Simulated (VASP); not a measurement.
# SnO (P4/nmm) in VASP: a series of runs, part 2 of 2

VASP 6.6.1. The steps go on from the part before.

## (3) Single point, PBEsol

This run uses another cell than the first one, of 14.59 Å³/atom.

File INCAR:

```
PREC     = Accurate       # precision mode
ENCUT    = 520            # plane-wave cutoff, eV
EDIFF    = 1E-6           # SCF threshold, eV
ISMEAR   = -1             # smearing method
SIGMA    = 0.05           # smearing width, eV
LREAL    = F              # projectors in reciprocal space
LASPH    = T              # aspherical terms in the spheres
NELM     = 100            # most SCF steps
ALGO     = Normal         # electronic algorithm
ISIF     = 2              # what is computed and relaxed
LWAVE    = F              # write WAVECAR
LCHARG   = F              # write CHGCAR
GGA      = PS             # functional
NBANDS   = 28             # bands
```

File KPOINTS:

```
regular mesh
0
Gamma
  7 7 6
```

File POSCAR:

```
SnO
1.0
    3.6846014988      0.0000000000      0.0000000000
    0.0000000000      3.6846014988      0.0000000000
    0.0000000000      0.0000000000      4.3000828739
Sn O
2 2
Direct
    0.5000000000      0.0000000000      0.7292633501
    0.0000000000      0.5000000000      0.2707366499
    0.0000000000      0.0000000000      0.0000000000
    0.5000000000      0.5000000000      0.0000000000
```

Potentials or basis: VASP PAW PBE potentials, release 64 (Sn_d, O).

Launch:

```sh
$ cat potpaw_PBE.64/Sn_d/POTCAR potpaw_PBE.64/O/POTCAR > POTCAR
$ mpirun -np 1 vasp_std > vasp.out
```

OUTCAR:

```text
PREC = Accurate
   ENCUT = 520
   EDIFF = 1E-6
   ISMEAR = -1
   LREAL = F
   LASPH = T
   NELM = 100
   ISIF = 2
   GGA = PS

 ion  position               nearest neighbor table
   1  0.500  0.000  0.729-   3 2.18   4 2.18   4 2.18   3 2.18   2 3.27   2 3.27   2 3.27   2 3.27
                             2 3.49   2 3.49   2 3.49   2 3.49
   2  0.000  0.500  0.271-   3 2.18   4 2.18   3 2.18   4 2.18   1 3.27   1 3.27   1 3.27   1 3.27
                             1 3.49   1 3.49   1 3.49   1 3.49
   3  0.000  0.000  0.000-   1 2.18   2 2.18   2 2.18   1 2.18
   4  0.500  0.500  0.000-   1 2.18   2 2.18   1 2.18   2 2.18

  LATTYP: Found a simple tetragonal cell.
 ALAT       =     3.6846014988
 C/A-ratio  =     1.1670415038

  Lattice vectors:

 A1 = (   3.6846014988,   0.0000000000,   0.0000000000)
 A2 = (   0.0000000000,   3.6846014988,   0.0000000000)
 A3 = (   0.0000000000,   0.0000000000,   4.3000828739)

Analysis of symmetry for initial positions (statically):
=====================================================================
 Subroutine PRICEL returns:
 Original cell was already a primitive cell.

[... 176 lines left out ...]

 val. band max:        9.3857884916   @ k =   0.1429   0.0000   0.1667
 cond. band min:       9.4073805822   @ k =   0.1429   0.1429   0.0000
 fundamental gap:      0.0215920906
 Fermi energy:         9.3995070287

 k-point     1 :       0.0000    0.0000    0.0000
  band No.  band energies     occupation
      1     -12.9318      2.00000
      2     -12.3941      2.00000
      3     -12.3941      2.00000
      4     -12.3318      2.00000
      5     -12.3272      2.00000
      6     -12.3118      2.00000
[... 733 lines left out ...]
     27      18.7862      0.00000
     28      19.3339      0.00000

 [... further k-points ...]

------------------------ aborting loop because EDIFF is reached ----------------------------------------

  FORCE on cell =-STRESS in cart. coord.  units (eV):
  Direction    XX          YY          ZZ          XY          YZ          ZX
  --------------------------------------------------------------------------------------
  -------------------------------------------------------------------------------------
  Total        3.7655159      3.7655159      3.7827270      0.0000000      0.0000000      0.0000000
  in kB      103.3420778    103.3420778    103.8144273      0.0000000      0.0000000      0.0000000
  external PRESSURE =     103.4995277 kB  Pullay stress =       0.0000000 kB

 VOLUME and BASIS-vectors are now :
 -----------------------------------------------------------------------------
  energy-cutoff  :      520.00
  volume of cell :       58.38
      direct lattice vectors                 reciprocal lattice vectors
     3.684601499  0.000000000  0.000000000     0.271399770  0.000000000  0.000000000
     0.000000000  3.684601499  0.000000000     0.000000000  0.271399770  0.000000000
     0.000000000  0.000000000  4.300082874     0.000000000  0.000000000  0.232553658

 POSITION                                       TOTAL-FORCE (eV/Angst)
 -----------------------------------------------------------------------------------
      1.84230      0.00000      3.13589        -0.000000      0.000000     -0.097014
      0.00000      1.84230      1.16419         0.000000      0.000000      0.097014
      0.00000      0.00000      0.00000         0.000000     -0.000000      0.000000
      1.84230      1.84230      0.00000        -0.000000      0.000000      0.000000
 -----------------------------------------------------------------------------------
    total drift:                                0.000000      0.000000     -0.000000

  FREE ENERGIE OF THE ION-ELECTRON SYSTEM (eV)
  ---------------------------------------------------
  free  energy   TOTEN  =       -23.9472861118 eV

  energy  without entropy=      -23.9420399027  energy(sigma->0) =      -23.94466301
```

OSZICAR:

```text
N       E                     dE             d eps       ncg     rms          rms(c)
DAV:   1     0.411479995030E+03    0.41148E+03   -0.19991E+04  2308   0.235E+03
DAV:   2     0.298763224586E+02   -0.38160E+03   -0.36608E+03  2336   0.541E+02
DAV:   3    -0.246208352559E+02   -0.54497E+02   -0.53633E+02  2500   0.177E+02
DAV:   4    -0.269406610135E+02   -0.23198E+01   -0.23055E+01  2652   0.383E+01
DAV:   5    -0.269942652588E+02   -0.53604E-01   -0.53582E-01  2548   0.619E+00    0.108E+01
DAV:   6    -0.239739448742E+02    0.30203E+01   -0.12162E+01  3656   0.424E+01    0.470E+00
DAV:   7    -0.239799821527E+02   -0.60373E-02   -0.14803E+00  2504   0.756E+00    0.239E+00
DAV:   8    -0.239570093746E+02    0.22973E-01   -0.23799E-01  2956   0.334E+00    0.737E-01
DAV:   9    -0.239468085535E+02    0.10201E-01   -0.37495E-02  3592   0.244E+00    0.193E-01
DAV:  10    -0.239473849810E+02   -0.57643E-03   -0.47352E-03  3152   0.714E-01    0.833E-02
DAV:  11    -0.239472795326E+02    0.10545E-03   -0.68847E-04  3484   0.286E-01    0.169E-02
DAV:  12    -0.239472905465E+02   -0.11014E-04   -0.10729E-04  2348   0.612E-02    0.200E-02
DAV:  13    -0.239472861813E+02    0.43651E-05   -0.11846E-05  2588   0.258E-02    0.202E-03
DAV:  14    -0.239472861118E+02    0.69489E-07   -0.88940E-07  1220   0.111E-02
   1 F= -.23947286E+02 E0= -.23944663E+02  d E =-.524621E-02
```

Wall time 28 s (1 thread of Intel Xeon 6975P-C (Granite Rapids), shared host); peak memory 0.19 GiB.

Results:

| Item | Value |
| --- | --- |
| Free energy | -23.9473 eV |
| Pressure | 10.3 GPa |
| Largest force | 0.097 eV/Å |
| Band gap on the k mesh | zero (bands 20 and 21 overlap by 0.85 eV) |

Forces on the atoms (eV/Å):
```
Sn   0.000  0.000 -0.097
Sn   0.000  0.000  0.097
O    0.000  0.000  0.000
O    0.000  0.000  0.000
```

Caveat: the cell stands under pressure; the PAW data sets were made with another functional, which shifts forces and pressure a little; spin-orbit coupling is left out, which moves the levels of the heavy elements.

## (4) Single point, PBEsol

This run uses another cell than the first one, of 15.54 Å³/atom.

File INCAR:

```
SYSTEM = SnO
PREC = Accurate ; ENCUT = 520
EDIFF = 1E-6 ; ISMEAR = -1
SIGMA = 0.05 ; LREAL = .False.
LASPH = .True. ; NELM = 100
ALGO = Normal ; ISIF = 2
LWAVE = .False. ; LCHARG = .True.
GGA = PS ; LELF = .True.
LVHAR = .True. ; NBANDS = 28
```

File KPOINTS:

```
Automatic mesh
0
Gamma
  7 7 6
  0 0 0
```

File POSCAR:

```
SnO
1.0
    3.7425708096      0.0000000000      0.0000000000
    0.0000000000      3.7425708096      0.0000000000
    0.0000000000      0.0000000000      4.4373727585
Sn O
2 2
Direct
    0.5000000000      0.0000000000      0.7396164894
    0.0000000000      0.5000000000      0.2603835106
    0.0000000000      0.0000000000      0.0000000000
    0.5000000000      0.5000000000      0.0000000000
```

Launch:

```sh
$ cat potpaw_PBE.64/Sn_d/POTCAR potpaw_PBE.64/O/POTCAR > POTCAR
$ mpirun -np 1 vasp_std > vasp.out
```

Wall time 31 s (1 thread of Intel Xeon 6975P-C (Granite Rapids), shared host); peak memory 0.2 GiB.

The run converged. Its results:

* Free energy: -24.1234 eV
* Pressure: 5.3 GPa
* Largest force: 0.093 eV/Å
* Band gap on the k mesh: zero (bands 20 and 21 overlap by 0.43 eV)

Forces on the atoms (eV/Å):
```
Sn   0.000  0.000 -0.093
Sn   0.000  0.000  0.093
O    0.000  0.000  0.000
O    0.000  0.000  0.000
```

Levels at points of the mesh, in eV from the Fermi level:
```csv
k point,band 17,band 18,band 19,band 20,band 21,band 22,band 23,band 24
"(0.00, 0.00, 0.00)",-3.74,-3.37,-3.37,0.03,2.61,4.19,4.19,5.49
"(0.00, 0.00, 0.50)",-3.39,-3.39,-2.34,-2.31,1.69,2.21,2.21,3.30
```

Caveat: the cell stands under pressure; semilocal functionals underestimate gaps, and a narrow one can read as zero; the PAW data sets were made with another functional, which shifts forces and pressure a little; spin-orbit coupling is left out, which moves the levels of the heavy elements.

## (5) Summary

| cell | gap on the mesh (eV) | pressure (GPa) | largest force (eV/Å) |
| --- | --- | --- | --- |
| a = 3.612, b = 3.612, c = 4.124 Å, 4 atoms, atomic positions A | none | 20.5 | 0.10 |
| a = 3.685, b = 3.685, c = 4.300 Å, 4 atoms, atomic positions B | none | 10.3 | 0.10 |
| a = 3.743, b = 3.743, c = 4.437 Å, 4 atoms, atomic positions C | none | 5.3 | 0.09 |

Alike in all rows: task single point; level PBEsol; potentials or basis VASP PAW PBE potentials, release 64 (Sn_d, O); no spin polarisation; k mesh 7 × 7 × 6; cutoff (eV) 520; smearing fermi-dirac 0.05 eV.

Caveats: the cell stands under pressure; the PAW data sets were made with another functional, which shifts forces and pressure a little; spin-orbit coupling is left out, which moves the levels of the heavy elements; semilocal functionals underestimate gaps, and a narrow one can read as zero (at least some runs).

Absolute energies hang on the potentials; compare differences alone.

The gap in the log of VASP goes by the Fermi energy; the results here count the filled bands.